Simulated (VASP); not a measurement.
# TiSi (Cmmm) in VASP: notebook

TiSi is run at these levels: PBEsol; tasks: single point.

Everything below comes from runs of VASP 6.6.1. Logs are shortened: lines on timing, memory, paths and dates and some standing lists are left out, and cuts for length are marked.

## Step 1: The cell of the first run

Symmetry: Cmmm, No. 65, orthorhombic system. Conventional cell: a = 3.313 Å, b = 3.811 Å, c = 3.486 Å, α = 90.00°, β = 90.00°, γ = 90.00°. Ti (site symmetry mmm) has 8 Si at 2.40 to 2.58 Å and 8 Ti at 2.52 to 3.49 Å within 3.5 Å. Within 3.5 Å of Si (site symmetry mmm) lie 8 Ti at 2.40 to 2.58 Å and 8 Si at 2.52 to 3.49 Å.

## Step 2: Single point, PBEsol (strain -0.080 along x and y, -0.080 along z)

Contents of INCAR:

```
PREC = Accurate
ENCUT = 520
EDIFF = 1E-6
ISMEAR = 0
SIGMA = 0.15
LREAL = False
LASPH = True
NELM = 80
ALGO = Normal
ISIF = 2
LWAVE = False
LCHARG = False
GGA = PS
NBANDS = 42
```

Contents of KPOINTS:

```
regular mesh
0
Gamma
  12 6 10
```

Contents of POSCAR:

```
TiSi
1.0
    3.3127283557      0.0000000000      0.0000000000
    0.0000000000      6.9722798244      0.0000000000
    0.0000000000      0.0000000000      3.8114663400
Ti Si
4 4
Direct
    0.0000000000      0.5000000000      0.0507500000
    0.5000000000      0.5000000000      0.5507500000
    0.5000000000      0.0000000000      0.5507500000
    0.0000000000      0.0000000000      0.0507500000
    0.0000000000      0.7500000000      0.5507500000
    0.0000000000      0.2500000000      0.5507500000
    0.5000000000      0.2500000000      0.0507500000
    0.5000000000      0.7500000000      0.0507500000
```

Potentials or basis: VASP PAW PBE potentials, release 64 (Ti_sv, Si).

Run with:

```
$ cat potpaw_PBE.64/Ti_sv/POTCAR potpaw_PBE.64/Si/POTCAR > POTCAR
$ mpirun -np 1 vasp_std > vasp.out
```

OUTCAR:

```text
PREC = Accurate
   ENCUT = 520
   EDIFF = 1E-6
   ISMEAR = 0
   LREAL = False
   LASPH = True
   NELM = 80
   ISIF = 2
   GGA = PS

 ion  position               nearest neighbor table
   1  0.000  0.500  0.051-   7 2.40   8 2.40   7 2.40   8 2.40   2 2.52   2 2.52   2 2.52   2 2.52
                             6 2.58   5 2.58   5 2.58   6 2.58
   2  0.500  0.500  0.551-   5 2.40   6 2.40   5 2.40   6 2.40   1 2.52   1 2.52   1 2.52   1 2.52
                             8 2.58   7 2.58   7 2.58   8 2.58
   3  0.500  0.000  0.551-   5 2.40   6 2.40   5 2.40   6 2.40   4 2.52   4 2.52   4 2.52   4 2.52
                             8 2.58   7 2.58   7 2.58   8 2.58
   4  0.000  0.000  0.051-   7 2.40   8 2.40   7 2.40   8 2.40   3 2.52   3 2.52   3 2.52   3 2.52
                             6 2.58   5 2.58   5 2.58   6 2.58
   5  0.000  0.750  0.551-   2 2.40   3 2.40   2 2.40   3 2.40   8 2.52   8 2.52   8 2.52   8 2.52
                             1 2.58   1 2.58   4 2.58   4 2.58
   6  0.000  0.250  0.551-   2 2.40   3 2.40   2 2.40   3 2.40   7 2.52   7 2.52   7 2.52   7 2.52
                             1 2.58   1 2.58   4 2.58   4 2.58
   7  0.500  0.250  0.051-   1 2.40   4 2.40   1 2.40   4 2.40   6 2.52   6 2.52   6 2.52   6 2.52
                             3 2.58   2 2.58   3 2.58   2 2.58
   8  0.500  0.750  0.051-   1 2.40   4 2.40   1 2.40   4 2.40   5 2.52   5 2.52   5 2.52   5 2.52
                             3 2.58   2 2.58   3 2.58   2 2.58

  LATTYP: Found a simple orthorhombic cell.
 ALAT       =     3.3127283557
 B/A-ratio  =     1.1505520317
 C/A-ratio  =     2.1046940998

  Lattice vectors:

 A1 = (  -3.3127283557,   0.0000000000,   0.0000000000)
 A2 = (   0.0000000000,   0.0000000000,   3.8114663400)
 A3 = (   0.0000000000,   6.9722798244,   0.0000000000)

Analysis of symmetry for initial positions (statically):
=====================================================================
 Subroutine PRICEL returns following result:

  LATTYP: Found a base centered orthorhombic cell.
 ALAT       =     3.3127283557
 B/A-ratio  =     1.1505520317
 C/A-ratio  =     1.0523470499

  Lattice vectors:

 A1 = (   1.6563641778,   0.0000000000,   1.9057331700)
 A2 = (   1.6563641778,   0.0000000000,  -1.9057331700)
 A3 = (   0.0000000000,   3.4861399122,   0.0000000000)

   4 primitive cells build up your supercell.

 Routine SETGRP: Setting up the symmetry group for a
 simple orthorhombic supercell.

 Subroutine GETGRP returns: Found  8 space group operations
 (whereof  4 operations were pure point group operations)
 out of a pool of  8 trial point group operations.

The static configuration has the point symmetry C_2v.
 The point group associated with its full space group is D_2h.

Analysis of symmetry for dynamics (positions and initial velocities):
=====================================================================
 Subroutine PRICEL returns following result:

  LATTYP: Found a base centered orthorhombic cell.
 ALAT       =     3.3127283557
 B/A-ratio  =     1.1505520317
 C/A-ratio  =     1.0523470499

  Lattice vectors:

 A1 = (   1.6563641778,   0.0000000000,   1.9057331700)
 A2 = (   1.6563641778,   0.0000000000,  -1.9057331700)
 A3 = (   0.0000000000,   3.4861399122,   0.0000000000)

   4 primitive cells build up your supercell.

 Routine SETGRP: Setting up the symmetry group for a
 simple orthorhombic supercell.

 Subroutine GETGRP returns: Found  8 space group operations
 (whereof  4 operations were pure point group operations)
 out of a pool of  8 trial point group operations.

The dynamic configuration has the point symmetry C_2v.
 The point group associated with its full space group is D_2h.

 Subroutine INISYM returns: Found  8 space group operations
 (whereof  4 operations are pure point group operations),
 and found     4 'primitive' translations

----------------------------------------------------------------------------------------

                                     Primitive cell

  volume of cell :      22.0086

  direct lattice vectors                    reciprocal lattice vectors
     1.656364178  0.000000000  1.905733170     0.301865983  0.000000000  0.262366216
     1.656364178  0.000000000 -1.905733170     0.301865983  0.000000000 -0.262366216
     0.000000000  3.486139912  0.000000000     0.000000000  0.286850220  0.000000000

  length of vectors
     2.524947763  2.524947763  3.486139912     0.399948875  0.399948875  0.286850220

  position of ions in fractional coordinates (direct lattice)
     0.050750000  0.949250000  1.000000000
     0.550750000  0.449250000  0.500000000

  ion indices of the primitive-cell ions
   primitive index   ion index
                 1           1
                 2           5

----------------------------------------------------------------------------------------

 KPOINTS: regular mesh

Automatic generation of k-mesh.
 Grid dimensions read from file:
 generate k-points for:   12    6   10

 Generating k-lattice:

  Cartesian coordinates                     Fractional coordinates (reciprocal lattice)
     0.025155499  0.000000000  0.000000000     0.083333333  0.000000000  0.000000000
     0.000000000  0.023904185  0.000000000     0.000000000  0.166666667  0.000000000
     0.000000000  0.000000000  0.026236622     0.000000000  0.000000000  0.100000000

  Length of vectors
     0.025155499  0.023904185  0.026236622

  Shift w.r.t. Gamma in fractional coordinates (k-lattice)
     0.000000000  0.000000000  0.000000000

 Subroutine IBZKPT returns following result:
 ===========================================

 Found    168 irreducible k-points:

 Following reciprocal coordinates:
            Coordinates               Weight
  0.000000  0.000000  0.000000      1.000000
  0.083333  0.000000  0.000000      2.000000
  0.166667  0.000000  0.000000      2.000000
  0.250000  0.000000  0.000000      2.000000
  0.333333  0.000000  0.000000      2.000000
  0.416667  0.000000  0.000000      2.000000
[... 16 lines left out ...]
  0.083333  0.500000  0.000000      2.000000
  0.166667  0.500000  0.000000      2.000000
 [... further k-points ...]
   k-points           NKPTS =    168   k-points in BZ     NKDIM =    168   number of bands    NBANDS=     42
   number of dos      NEDOS =    301   number of ions     NIONS =      8
   total plane-waves  NPLWV =  42336
   dimension x,y,z NGX =    28 NGY =   54 NGZ =   28
   dimension x,y,z NGXF=    56 NGYF=  108 NGZF=   56
   ions per type =               4   4
   NGX,Y,Z   is equivalent  to a cutoff of  14.05, 12.88, 12.21 a.u.
   NGXF,Y,Z  is equivalent  to a cutoff of  28.10, 25.75, 24.43 a.u.
 SYSTEM =  unknown system
   PREC   = accura    normal or accurate (medium, high low for compatibility)
   ISTART =      0    job   : 0-new  1-cont  2-samecut
   ICHARG =      2    charge: 1-file 2-atom 10-const
   ISPIN  =      1    spin polarized calculation?
   LNONCOLLINEAR =      F non collinear calculations
   LSORBIT =      F    spin-orbit coupling
   LASPH  =      T    aspherical Exc in radial PAW
   ENCUT  =  520.0 eV  38.22 Ry    6.18 a.u.   6.16 12.96  7.09*2*pi/ulx,y,z
   NELM   =     80;   NELMIN=  2; NELMDL= -5     # of ELM steps
   EDIFF  = 0.1E-05   stopping-criterion for ELM
   LREAL  =      F    real-space projection
   EDIFFG = 0.1E-04   stopping-criterion for IOM
   NSW    =      0    number of steps for IOM
   IBRION =     -1    ionic relax: 0-MD 1-quasi-New 2-CG
   NFREE  =      0    steps in history (QN), initial steepest desc. (CG)
   ISIF   =      2    stress and relaxation
   ISYM   =      2    0-nonsym 1-usesym 2-fastsym
   POTIM  = 0.5000    time-step for ionic-motion
   TEBEG  =    0.0;   TEEND  =   0.0 temperature during run
   PSTRESS=    0.0 pullay stress
   NELECT =      64.0000    total number of electrons
   NUPDOWN=      -1.0000    fix difference up-down
   EMIN   =  10.00;   EMAX   =-10.00  energy-range for DOS
   EFERMI =   0.00;   METHOD = LEGACY
   ISMEAR =     0;   SIGMA  =   0.15  broadening in eV -4-tet -1-fermi 0-gaus
   EFERMI_NEDOS =   21; number of points for ismear=-14 and -15
   IALGO  =     38    algorithm
   IMIX   =      4    mixing-type and parameters
     AMIX     =   0.40;   BMIX     =  1.00
     AMIX_MAG =   1.60;   BMIX_MAG =  1.00
  volume/ion in A,a.u.               =      11.00        74.26
  Fermi-wavevector in a.u.,A,eV,Ry     =   1.472032  2.781737 29.482167  2.166878
  Thomas-Fermi vector in A             =   2.587096
   LORBIT       =      0    0 simple, 1 ext, 2 COOP (PROOUT), +10 PAW based schemes
   GGA     = PS    functional components
   LHFCALC =     F    Hartree Fock is set to
   AEXX    =    0.0000 exact exchange contribution
   IVDW    =     0    specifies the selected vdW correction
   LEPSILON=     F    determine dielectric tensor
   LRPA    =     F    only Hartree local field effects (RPA)
 non-spin polarized calculation
 Gauss-broadening in eV      SIGMA  =   0.15
  energy-cutoff  :      520.00
  volume of cell :       88.03
 maximum number of plane-waves:      2416
 NGX is ok and might be reduce to    28
   NGX = 13   NGY = 25   NGZ = 15

 number of electron      64.0000014 magnetization

 Free energy of the ion-electron system (eV)
  ---------------------------------------------------
  ext. energy  EPLUGINS =         0.00000000
  ---------------------------------------------------
  free energy    TOTEN  =       -57.43962507 eV

  energy without entropy =      -57.40138632  energy(sigma->0) =      -57.42050569

 E-fermi :  13.8645     XC(G=0): -13.2038

 val. band max:       13.8427690010   @ k =   0.4167   0.3333   0.2000
 cond. band min:      13.8646103916   @ k =   0.2500   0.3333   0.3000
 fundamental gap:      0.0218413906
 Fermi energy:        13.8645417497

 k-point     1 :       0.0000    0.0000    0.0000
  band No.  band energies     occupation
      1     -42.0696      2.00000
      2     -42.0611      2.00000
      3     -41.6514      2.00000
      4     -41.6459      2.00000
      5     -18.9778      2.00000
      6     -18.9607      2.00000
[... 34 lines left out ...]
     41      17.6640      0.00000
     42      18.1290      0.00000
[... 994 lines left out ...]
      2     -42.0355      2.00000
      3     -41.6745      2.00000
      4     -41.6745      2.00000
      5     -18.8846      2.00000
      6     -18.8846      2.00000
[... 34 lines left out ...]
     41      16.6783      0.00000
     42      16.6783      0.00000

 [... further k-points ...]

------------------------ aborting loop because EDIFF is reached ----------------------------------------

  FORCE on cell =-STRESS in cart. coord.  units (eV):
  Direction    XX          YY          ZZ          XY          YZ          ZX
  --------------------------------------------------------------------------------------
  -------------------------------------------------------------------------------------
  Total       34.8191555     37.3641078     28.6481839      0.0000000      0.0000000      0.0000000
  in kB      633.6888913    680.0055796    521.3807059      0.0000000      0.0000000      0.0000000
  external PRESSURE =     611.6917256 kB  Pullay stress =       0.0000000 kB

 VOLUME and BASIS-vectors are now :
 -----------------------------------------------------------------------------
  energy-cutoff  :      520.00
  volume of cell :       88.03
      direct lattice vectors                 reciprocal lattice vectors
     3.312728356  0.000000000  0.000000000     0.301865983  0.000000000  0.000000000
     0.000000000  6.972279824  0.000000000     0.000000000  0.143425110  0.000000000
     0.000000000  0.000000000  3.811466340     0.000000000  0.000000000  0.262366216

 POSITION                                       TOTAL-FORCE (eV/Angst)
 -----------------------------------------------------------------------------------
      0.00000      3.48614      0.19343         0.000000     -0.000000     -0.000000
      1.65636      3.48614      2.09917         0.000000     -0.000000     -0.000000
      1.65636      0.00000      2.09917        -0.000000      0.000000     -0.000000
      0.00000      0.00000      0.19343         0.000000      0.000000     -0.000000
      0.00000      5.22921      2.09917        -0.000000      0.000000      0.000000
      0.00000      1.74307      2.09917         0.000000      0.000000      0.000000
      1.65636      1.74307      0.19343         0.000000     -0.000000      0.000000
      1.65636      5.22921      0.19343        -0.000000     -0.000000      0.000000
 -----------------------------------------------------------------------------------
    total drift:                                0.000000      0.000000      0.000015

  FREE ENERGIE OF THE ION-ELECTRON SYSTEM (eV)
  ---------------------------------------------------
  free  energy   TOTEN  =       -57.4396250653 eV

  energy  without entropy=      -57.4013863185  energy(sigma->0) =      -57.42050569
```

Run time: 8.6 min. Hardware: 1 thread of Intel Xeon Platinum 8259CL at 2.50GHz (Skylake/Cascade Lake), shared host; peak memory 0.53 GiB.

What came out:

- Free energy: -57.4396 eV
- Pressure: 61.2 GPa
- Band gap on the k mesh: zero (bands 32 and 33 overlap by 1.36 eV)

Caveat: the cell differs from its parent crystal (strain -0.080 along x and y, -0.080 along z); the stress differs along the axes, from 52 to 68 GPa; the PAW data sets were made with another functional, which shifts forces and pressure a little.

(Continued in part 2 of 2.)

The gap in the log of VASP goes by the Fermi energy; the results here count the filled bands.